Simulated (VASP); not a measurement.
# NaF (Fm-3m) in VASP: single point with r2SCAN

Aim: the single point of NaF with r2SCAN.

Everything below comes from runs of VASP 6.6.1. Logs are shortened: lines on timing, memory, paths and dates and some standing lists are left out, and cuts for length are marked.

### 1 The cell of the first run

The structure is cubic, space group Fm-3m (No. 225). Conventional cell: a = 4.656 Å, b = 4.656 Å, c = 4.656 Å, α = 90.00°, β = 90.00°, γ = 90.00°. Na (site symmetry m-3m) has 6 F at 2.33 Å within 3.1 Å. F (site symmetry m-3m) has 6 Na at 2.33 Å within 3.1 Å.

### 2 Single point, r2SCAN

POSCAR

```
NaF
1.0
    0.0000000000      2.3277835900      2.3277835900
    2.3277835900      0.0000000000      2.3277835900
    2.3277835900      2.3277835900      0.0000000000
Na F
1 1
Direct
    0.0000000000      0.0000000000      0.0000000000
    0.5000000000      0.5000000000      0.5000000000
```

INCAR.step1

```
SYSTEM = NaF
  PREC = Accurate
  ENCUT = 1250
  ISMEAR = -1
  SIGMA = 0.02
  LREAL = .FALSE.
  LASPH = .TRUE.
  NELM = 120
  NBANDS = 15
  GGA = PE
  ALGO = Normal
  EDIFF = 1E-5
  LWAVE = .TRUE.
  LCHARG = .FALSE.
  GGA_COMPAT = .FALSE.
```

INCAR.step2

```
SYSTEM = NaF
  PREC = Accurate
  ENCUT = 1250
  EDIFF = 1E-6
  ISMEAR = -1
  SIGMA = 0.02
  LREAL = .FALSE.
  LASPH = .TRUE.
  NELM = 120
  ALGO = Normal
  ISIF = 2
  LWAVE = .FALSE.
  LCHARG = .FALSE.
  METAGGA = R2SCAN
  LMIXTAU = .TRUE.
  NBANDS = 15
  ISTART = 1
  GGA_COMPAT = .FALSE.
```

KPOINTS

```
Automatic mesh
0
G
  10 10 10
  0 0 0
```

Potentials or basis: VASP PAW PBE potentials, release 64 (Na_sv, F).

Launch:

```
$ cat potpaw_PBE.64/Na_sv/POTCAR potpaw_PBE.64/F/POTCAR > POTCAR
$ cp INCAR.step1 INCAR
$ mpirun -np 1 vasp_std > vasp.out
$ cp INCAR.step2 INCAR
$ mpirun -np 1 vasp_std > vasp.out
```

OUTCAR:

```text
SYSTEM = NaF
   PREC = Accurate
   ENCUT = 1250
   EDIFF = 1E-6
   ISMEAR = -1
   LREAL = .FALSE.
   LASPH = .TRUE.
   NELM = 120
   ISIF = 2
   METAGGA = R2SCAN
   ISTART = 1

 ion  position               nearest neighbor table
   1  0.000  0.000  0.000-
   2  0.500  0.500  0.500-

  LATTYP: Found a face centered cubic cell.
 ALAT       =     4.6555671800

  Lattice vectors:

 A1 = (   0.0000000000,   2.3277835900,   2.3277835900)
 A2 = (   2.3277835900,   0.0000000000,   2.3277835900)
 A3 = (   2.3277835900,   2.3277835900,   0.0000000000)

Analysis of symmetry for initial positions (statically):
=====================================================================
 Subroutine PRICEL returns:
 Original cell was already a primitive cell.

 Routine SETGRP: Setting up the symmetry group for a
 face centered cubic supercell.

 Subroutine GETGRP returns: Found 48 space group operations
 (whereof 48 operations were pure point group operations)
 out of a pool of 48 trial point group operations.

The static configuration has the point symmetry O_h .

Analysis of symmetry for dynamics (positions and initial velocities):
=====================================================================
 Subroutine PRICEL returns:
 Original cell was already a primitive cell.

 Routine SETGRP: Setting up the symmetry group for a
 face centered cubic supercell.

 Subroutine GETGRP returns: Found 48 space group operations
 (whereof 48 operations were pure point group operations)
 out of a pool of 48 trial point group operations.

The dynamic configuration has the point symmetry O_h .

 Subroutine INISYM returns: Found 48 space group operations
 (whereof 48 operations are pure point group operations),
 and found     1 'primitive' translations

----------------------------------------------------------------------------------------

                                     Primitive cell

  volume of cell :      25.2265

  direct lattice vectors                    reciprocal lattice vectors
     0.000000000  2.327783590  2.327783590    -0.214796600  0.214796600  0.214796600
     2.327783590  0.000000000  2.327783590     0.214796600 -0.214796600  0.214796600
     2.327783590  2.327783590  0.000000000     0.214796600  0.214796600 -0.214796600

  length of vectors
     3.291983123  3.291983123  3.291983123     0.372038624  0.372038624  0.372038624

  position of ions in fractional coordinates (direct lattice)
     0.000000000  0.000000000  0.000000000
     0.500000000  0.500000000  0.500000000

  ion indices of the primitive-cell ions
   primitive index   ion index
                 1           1
                 2           2

----------------------------------------------------------------------------------------

 KPOINTS: Automatic mesh

Automatic generation of k-mesh.
 Grid dimensions read from file:
 generate k-points for:   10   10   10

 Generating k-lattice:

  Cartesian coordinates                     Fractional coordinates (reciprocal lattice)
    -0.021479660  0.021479660  0.021479660     0.100000000  0.000000000  0.000000000
     0.021479660 -0.021479660  0.021479660     0.000000000  0.100000000  0.000000000
     0.021479660  0.021479660 -0.021479660     0.000000000  0.000000000  0.100000000

  Length of vectors
     0.037203862  0.037203862  0.037203862

  Shift w.r.t. Gamma in fractional coordinates (k-lattice)
     0.000000000  0.000000000  0.000000000

 Subroutine IBZKPT returns following result:
 ===========================================

 Found     47 irreducible k-points:

 Following reciprocal coordinates:
            Coordinates               Weight
  0.000000  0.000000  0.000000      1.000000
  0.100000  0.000000  0.000000      8.000000
  0.200000  0.000000  0.000000      8.000000
  0.300000  0.000000  0.000000      8.000000
  0.400000  0.000000  0.000000      8.000000
  0.500000  0.000000  0.000000      4.000000
[... 16 lines left out ...]
  0.300000  0.300000  0.000000      6.000000
  0.400000  0.300000  0.000000     24.000000
 [... further k-points ...]
   k-points           NKPTS =     47   k-points in BZ     NKDIM =     47   number of bands    NBANDS=     15
   number of dos      NEDOS =    301   number of ions     NIONS =      2
   total plane-waves  NPLWV =  64000
   dimension x,y,z NGX =    40 NGY =   40 NGZ =   40
   dimension x,y,z NGXF=    80 NGYF=   80 NGZF=   80
   ions per type =               1   1
   NGX,Y,Z   is equivalent  to a cutoff of  20.20, 20.20, 20.20 a.u.
   NGXF,Y,Z  is equivalent  to a cutoff of  40.40, 40.40, 40.40 a.u.
 SYSTEM =  NaF
   PREC   = accura    normal or accurate (medium, high low for compatibility)
   ISTART =      1    job   : 0-new  1-cont  2-samecut
   ICHARG =      0    charge: 1-file 2-atom 10-const
   ISPIN  =      1    spin polarized calculation?
   LNONCOLLINEAR =      F non collinear calculations
   LSORBIT =      F    spin-orbit coupling
   LASPH  =      T    aspherical Exc in radial PAW
   ENCUT  = 1250.0 eV  91.87 Ry    9.59 a.u.   9.49  9.49  9.49*2*pi/ulx,y,z
   NELM   =    120;   NELMIN=  2; NELMDL=  0     # of ELM steps
   EDIFF  = 0.1E-05   stopping-criterion for ELM
   LREAL  =      F    real-space projection
   EDIFFG = 0.1E-04   stopping-criterion for IOM
   NSW    =      0    number of steps for IOM
   IBRION =     -1    ionic relax: 0-MD 1-quasi-New 2-CG
   NFREE  =      0    steps in history (QN), initial steepest desc. (CG)
   ISIF   =      2    stress and relaxation
   ISYM   =      2    0-nonsym 1-usesym 2-fastsym
   POTIM  = 0.5000    time-step for ionic-motion
   TEBEG  =    0.0;   TEEND  =   0.0 temperature during run
   PSTRESS=    0.0 pullay stress
   NELECT =      16.0000    total number of electrons
   NUPDOWN=      -1.0000    fix difference up-down
   EMIN   =  10.00;   EMAX   =-10.00  energy-range for DOS
   EFERMI =   0.00;   METHOD = LEGACY
   ISMEAR =    -1;   SIGMA  =   0.02  broadening in eV -4-tet -1-fermi 0-gaus
   EFERMI_NEDOS =   21; number of points for ismear=-14 and -15
   IALGO  =     38    algorithm
   IMIX   =      4    mixing-type and parameters
     AMIX     =   0.40;   BMIX     =  1.00
     AMIX_MAG =   1.60;   BMIX_MAG =  1.00
  volume/ion in A,a.u.               =      12.61        85.12
  Fermi-wavevector in a.u.,A,eV,Ry     =   1.406573  2.658037 26.918407  1.978447
  Thomas-Fermi vector in A             =   2.528920
   LORBIT       =      0    0 simple, 1 ext, 2 COOP (PROOUT), +10 PAW based schemes
   METAGGA = R2SCAN    functional components
   LHFCALC =     F    Hartree Fock is set to
   AEXX    =    0.0000 exact exchange contribution
   IVDW    =     0    specifies the selected vdW correction
   LEPSILON=     F    determine dielectric tensor
   LRPA    =     F    only Hartree local field effects (RPA)
 non-spin polarized calculation
  energy-cutoff  :     1250.00
  volume of cell :       25.23
 maximum number of plane-waves:      2637
 NGX is ok and might be reduce to    40

 number of electron      16.0000001 magnetization

 Free energy of the ion-electron system (eV)
  ---------------------------------------------------
  ext. energy  EPLUGINS =         0.00000000
  ---------------------------------------------------
  free energy    TOTEN  =       -12.56369165 eV

  energy without entropy =      -12.56369165  energy(sigma->0) =      -12.56369165

 E-fermi :  -1.8650     XC(G=0):  -9.4762

 val. band max:       -2.3969652957   @ k =   0.0000   0.0000   0.0000
 cond. band min:       4.6557506693   @ k =   0.0000   0.0000   0.0000
 fundamental gap:      7.0527159650
 Fermi energy:        -1.8650069644

 k-point     1 :       0.0000    0.0000    0.0000
  band No.  band energies     occupation
      1     -51.5299      2.00000
      2     -22.6637      2.00000
      3     -21.9093      2.00000
      4     -21.9093      2.00000
      5     -21.9093      2.00000
      6      -2.3970      2.00000
      7      -2.3970      2.00000
      8      -2.3970      2.00000
      9       4.6558      0.00000
     10      17.5800      0.00000
     11      17.5800      0.00000
     12      17.5800      0.00000
     13      19.9521      0.00000
     14      22.9859      0.00000
     15      22.9859      0.00000

 k-point     2 :       0.1000    0.0000    0.0000
  band No.  band energies     occupation
      1     -51.5288      2.00000
      2     -22.7194      2.00000
      3     -21.9103      2.00000
      4     -21.9103      2.00000
      5     -21.8422      2.00000
      6      -2.5805      2.00000
      7      -2.4209      2.00000
      8      -2.4209      2.00000
      9       5.0075      0.00000
     10      16.1714      0.00000
     11      17.7406      0.00000
     12      17.7406      0.00000
     13      21.5384      0.00000
     14      22.5425      0.00000
     15      22.5425      0.00000

 k-point     3 :       0.2000    0.0000    0.0000
  band No.  band energies     occupation
      1     -51.5261      2.00000
      2     -22.8351      2.00000
      3     -21.9129      2.00000
      4     -21.9129      2.00000
      5     -21.6964      2.00000
      6      -3.0099      2.00000
      7      -2.4832      2.00000
      8      -2.4832      2.00000
      9       5.9255      0.00000
     10      14.3672      0.00000
     11      18.1489      0.00000
     12      18.1489      0.00000
     13      21.8651      0.00000
     14      21.8651      0.00000
     15      22.9689      0.00000
[... 343 lines left out ...]
 k-point    23 :       0.3000    0.3000    0.0000
  band No.  band energies     occupation
      1     -51.5204      2.00000
      2     -22.7560      2.00000
      3     -21.9403      2.00000
      4     -21.9403      2.00000
      5     -21.7239      2.00000
      6      -3.4172      2.00000
      7      -2.6661      2.00000
      8      -2.6661      2.00000
      9       7.9473      0.00000
     10      12.7574      0.00000
     11      16.5821      0.00000
     12      18.1952      0.00000
     13      18.1952      0.00000
     14      24.6329      0.00000
     15      25.3164      0.00000

 k-point    24 :       0.4000    0.3000    0.0000
  band No.  band energies     occupation
      1     -51.5182      2.00000
      2     -22.7207      2.00000
      3     -21.9527      2.00000
      4     -21.9451      2.00000
      5     -21.7439      2.00000
      6      -3.5314      2.00000
      7      -2.7704      2.00000
      8      -2.7170      2.00000
      9       8.9729      0.00000
     10      12.2083      0.00000
     11      15.4165      0.00000
     12      18.2872      0.00000
     13      18.3410      0.00000
     14      24.3697      0.00000
     15      25.6633      0.00000

 [... further k-points ...]

------------------------ aborting loop because EDIFF is reached ----------------------------------------

  FORCE on cell =-STRESS in cart. coord.  units (eV):
  Direction    XX          YY          ZZ          XY          YZ          ZX
  --------------------------------------------------------------------------------------
  -------------------------------------------------------------------------------------
  Total       -0.3100329     -0.3100329     -0.3100329      0.0000000     -0.0000000      0.0000000
  in kB      -19.6906744    -19.6906744    -19.6906744      0.0000000     -0.0000000      0.0000000
  external PRESSURE =     -19.6906744 kB  Pullay stress =       0.0000000 kB

 VOLUME and BASIS-vectors are now :
 -----------------------------------------------------------------------------
  energy-cutoff  :     1250.00
  volume of cell :       25.23
      direct lattice vectors                 reciprocal lattice vectors
     0.000000000  2.327783590  2.327783590    -0.214796600  0.214796600  0.214796600
     2.327783590  0.000000000  2.327783590     0.214796600 -0.214796600  0.214796600
     2.327783590  2.327783590  0.000000000     0.214796600  0.214796600 -0.214796600

 POSITION                                       TOTAL-FORCE (eV/Angst)
 -----------------------------------------------------------------------------------
      0.00000      0.00000      0.00000        -0.000000      0.000000      0.000000
      2.32778      2.32778      2.32778         0.000000      0.000000     -0.000000
 -----------------------------------------------------------------------------------
    total drift:                                0.000000     -0.000000      0.000000

  FREE ENERGIE OF THE ION-ELECTRON SYSTEM (eV)
  ---------------------------------------------------
  free  energy   TOTEN  =       -12.5636916504 eV

  energy  without entropy=      -12.5636916504  energy(sigma->0) =      -12.56369165
```

Run time: 3.2 min. Hardware: 1 thread of AMD EPYC 7R13 (Zen 3), shared host; peak memory 0.24 GiB.

Results:

```yaml
Free_energy: -12.5637 eV
Pressure: -2.0 GPa
Band_gap_on_the_k_mesh: 7.05 eV
```

Caveat: the PAW data sets were made with another functional, which shifts forces and pressure a little. A k mesh can miss the band edges.
